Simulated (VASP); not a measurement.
MoH6, 7 atoms in the cell. The structure is trigonal, space group P-3m1 (No. 164). The conventional cell has a = 2.776 Å, b = 2.776 Å, c = 11.130 Å, α = 90.00°, β = 90.00°, γ = 120.00°. H (site symmetry 3m) has 3 Mo at 1.96 Å and 10 H at 2.67 to 2.78 Å within 2.8 Å. Within 1.0 Å of H (site symmetry 3m) lie 1 H at 0.75 Å. H (site symmetry 3m) has 1 H at 0.75 Å within 1.0 Å. Mo (site symmetry -3m) has 6 H at 1.96 Å within 2.6 Å. 

```yaml
Program: VASP 6.6.1
Task: relaxation of cell and atoms
Functional: PBE
Potentials_or_basis: VASP PAW PBE potentials, release 64 (H, Mo_sv)
Cutoff: 500 eV
k_mesh: 12 × 12 × 4
Occupations: gaussian, width 0.1 eV
Spin: collinear spin
Starting_moments: "[0.0, 0.0, 0.0, 0.0, 0.0, 0.0, 0.59] μB"
Dipole_correction: no
Further_INCAR_settings: ALGO = Normal; EDIFF = 1e-07; IBRION = 2; EDIFFG = -0.01; NSW = 100; ISIF = 3
```

Potentials or basis: VASP PAW PBE potentials, release 64 (H, Mo_sv).

Command:

```sh
$ cat potpaw_PBE.64/H/POTCAR potpaw_PBE.64/Mo_sv/POTCAR > POTCAR
$ mpirun -np 1 vasp_std > vasp.out
```

Hardware: 1 thread of Intel Xeon 8259CL (shared host).

Q: How long does it take, and how much memory?

A: Run time: 11 min on 1 thread of Intel Xeon 8259CL (shared host), peak memory 0.25 GiB. Counts: scf iterations 35, k points 69, ion steps 3.
